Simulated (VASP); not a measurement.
SnSe2:

```
Sn Se
1.0
     3.83587    0.00000    0.00000
    -1.91793    3.32196    0.00000
     0.00000    0.00000   11.46103
Sn Se
2 4
Direct
  0.33333 0.66667 0.25000
  0.66667 0.33333 0.75000
  0.66667 0.33333 0.40222
  0.66667 0.33333 0.09778
  0.33333 0.66667 0.90222
  0.33333 0.66667 0.59778
```

```yaml
Program: VASP 6.6.1
Task: relaxation of cell and atoms
Functional: r2SCAN
Dispersion: rVV10
Potentials_or_basis: VASP PAW PBE potentials, release 64 (Sn_d, Se)
Cutoff: 550 eV
k_mesh: 12 × 12 × 2
Occupations: fermi-dirac, width 0.02 eV
Spin: no spin polarisation
```

At the start: pressure 0.2 GPa; volume 24.34 Å³/atom.

Problem. How do energy, volume and symmetry change on relaxing?

Solution. Over 9 steps the energy falls by 7.5 meV/atom and the volume is 24.74 Å³/atom (+1.6 %); space group P6_3/mmc (No. 194, to 0.1 Å) before and after.

Step by step:
```tsv
step	energy change (eV)	largest force (eV/Å)	pressure (GPa)	volume (Å³)
1	0.0000	0.2996	0.23	146.04
2	-0.0174	0.2278	0.06	146.78
3	-0.0412	0.0237	-0.24	149.00
4	-0.0444	0.0186	0.11	148.04
5	-0.0447	0.0081	0.03	148.26
6	-0.0447	0.0088	0.03	148.24
7	-0.0447	0.0106	-0.01	148.37
8	-0.0447	0.0106	-0.03	148.40
9	-0.0447	0.0028	-0.01	148.41
```

Final structure:
```
Sn Se
1.0
     3.82078    0.00000    0.00000
    -1.91039    3.30889    0.00000
     0.00000    0.00000   11.73909
Sn Se
2 4
Direct
  0.33333 0.66667 0.25000
  0.66667 0.33333 0.75000
  0.66667 0.33333 0.39669
  0.66667 0.33333 0.10331
  0.33333 0.66667 0.89669
  0.33333 0.66667 0.60331
```

Caveat: the PAW data sets were made with another functional, which shifts forces and pressure a little.

A run of the VASP calculation behind this (6 atoms in its input) took 74 min on one MPI rank of Intel Xeon 6975P-C (Granite Rapids). The command was `mpirun -np 1 vasp_std > vasp.out`. The host was shared with other jobs.
